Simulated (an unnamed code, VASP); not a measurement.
## CaF2: VASP beside the unnamed code

```
Ca F
1.0
     0.00000    2.73100    2.73100
     2.73100    0.00000    2.73100
     2.73100    2.73100    0.00000
Ca F
1 2
Direct
  0.00000 0.00000 0.00000
  0.25000 0.25000 0.25000
  0.75000 0.75000 0.75000
```

Alike in both runs: task relaxation of cell and atoms; functional PBEsol; k mesh 6 × 6 × 6; no spin polarisation.

```csv
,VASP,unnamed code
version,VASP 6.6.1,unnamed code
potentials or method,"VASP PAW PBE potentials, release 64 (Ca_sv, F), cutoff 600 eV","plane waves, PAW"
occupations,"gaussian, width 0.01 eV",fixed
valence electrons in the cell,24,24
```

```csv
,VASP,unnamed code,unnamed code less VASP
relaxed volume (Å³/atom),13.30,13.27,-0.028
relaxed length of the cell vector where the two differ most in proportion (Å),3.835,3.833,-0.0027
```

VASP's potentials were made for PBE, not for PBEsol.
